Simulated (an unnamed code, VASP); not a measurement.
# BeSe3: VASP beside the unnamed code

File INCAR:

```
  PREC = Accurate
  ENCUT = 600
  EDIFF = 1E-6
  ISMEAR = 0
  SIGMA = 0.1
  LREAL = F
  LASPH = T
  NELM = 100
  ALGO = Normal
  ISIF = 3
  LWAVE = F
  LCHARG = F
  GGA = PE
  IBRION = 2
  NSW = 90
  EDIFFG = -0.04
```

Contents of KPOINTS:

```
regular mesh
0
Gamma
  6 6 6
```

POSCAR

```
BeSe3
1.0
   -2.1298165012      2.1298165012      4.7575121846
    2.1298165012     -2.1298165012      4.7575121846
    2.1298165012      2.1298165012     -4.7575121846
Be Se
1 3
Direct
    0.0000000000      0.0000000000      0.0000000000
    0.5000000000      0.5000000000      0.0000000000
    0.2500000000      0.7500000000      0.5000000000
    0.7500000000      0.2500000000      0.5000000000
```

Input for the unnamed code:

```yaml
crystal:
  lattice:
    - [-2.1298165012, 2.1298165012, 4.7575121846]
    - [2.1298165012, -2.1298165012, 4.7575121846]
    - [2.1298165012, 2.1298165012, -4.7575121846]
  atoms:
    - { symbol: Be, position: [0.0, 0.0, 0.0] }
    - { symbol: Se, position: [0.5, 0.5, 0.0] }
    - { symbol: Se, position: [0.25, 0.75, 0.5] }
    - { symbol: Se, position: [0.75, 0.25, 0.5] }
basis:
  ecutwfc: 420
kpoints:
  mp_grid: { grid: [6, 6, 6] }
hamiltonian:
  xc: pbe
scf:
  occupations: { method: gaussian, width: 0.1 }
  lower_state_search: "off"
output:
  forces: true
  stress: true
  eigenvalues: true
relax:
  adjacent_minimum: "off"
  f_tol: 0.04
  max_steps: 70
  cell: { stress_tol: 0.4 }
```

Alike in both runs: task relaxation of cell and atoms; functional PBE; k mesh 6 × 6 × 6; occupations gaussian, width 0.1 eV; no spin polarisation.

|  | VASP | unnamed code |
| --- | --- | --- |
| version | VASP 6.6.1 | unnamed code |
| potentials or method | VASP PAW PBE potentials, release 64 (Be, Se), cutoff 600 eV | scalar-relativistic, plane waves, PAW |
| valence electrons in the cell | 20 | 50 |

VASP gave:

```
gap on the k mesh at the Fermi level, each at its own relaxed structure (eV) : none
relaxed volume (Å³/atom)                                                     : 26.50
relaxed length of the cell vector where the two differ most in proportion (Å)              : 8.746
```

**Question.** What did the unnamed code give for the same quantities?

**Answer.** gap on the k mesh at the Fermi level, each at its own relaxed structure (eV): none; relaxed volume (Å³/atom): 27.92; relaxed length of the cell vector where the two differ most in proportion (Å): 9.168.

A gap of «none» marks a metal or a gap that the smearing closes. One of these differences is far larger than is usual between the two programs; its cause wasn't traced. VASP's potentials hold 20 valence electrons a cell and the unnamed code's 50, so a difference there can come from the potentials and not from the codes.

Noted on VASP's run: the volume moved by over 15 %.

Run times:

|  | VASP | unnamed code |
| --- | --- | --- |
| wall time | not given | 113 s |
| run on | 1 core | 1 thread |
| processor | Intel Xeon 8259CL | Arm Neoverse V2 |
| launch command | `mpirun -np 1 vasp_std > vasp.out` | `dft run input.yaml --threads 1 --pin off --max-ram 2560MiB --backend cpu --events-out ev --progress --plain --runs-dir out` |

Each time is that of a single run on a host shared with other jobs, which can slow it. The unnamed code's time covers its whole relaxation, of 25 steps. The unnamed code was a development build. These times show the scale of the cost.
